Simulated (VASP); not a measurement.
Crystal: Cu.

```
CELL_PARAMETERS angstrom
0.00000 1.79096 1.79096
1.79096 0.00000 1.79096
1.79096 1.79096 0.00000
ATOMIC_POSITIONS crystal
Cu 0.00000 0.00000 0.00000
```

Base run:

```yaml
Program: VASP 6.6.1
Functional: PBE
Potentials_or_basis: VASP PAW PBE potentials, release 64 (Cu)
Cutoff: 600 eV
k_mesh: 20 × 20 × 20
Occupations: gaussian, width 0.1 eV
Spin: no spin polarisation
```

Its results: band gap on the k mesh zero (an odd number of electrons rules out a gap without spin polarisation); pressure 6.8 GPa.

The run is repeated on the same cell with these changes: k mesh from 20 × 20 × 20 to 6 × 6 × 6. What comes out?

Band gap on the k mesh zero (an odd number of electrons rules out a gap without spin polarisation); pressure 8.0 GPa.

Caveats: some runs use coarse meshes; the cell stands under pressure (at least some runs).

Time and hardware: of two timed runs behind this (PBE single point), the shorter took 3.1 s of wall time and the longer 18 s, on one MPI rank of Intel Xeon 8481C. Launch command: `mpirun -np 1 vasp_std > vasp.out`. The hosts were shared with other jobs.
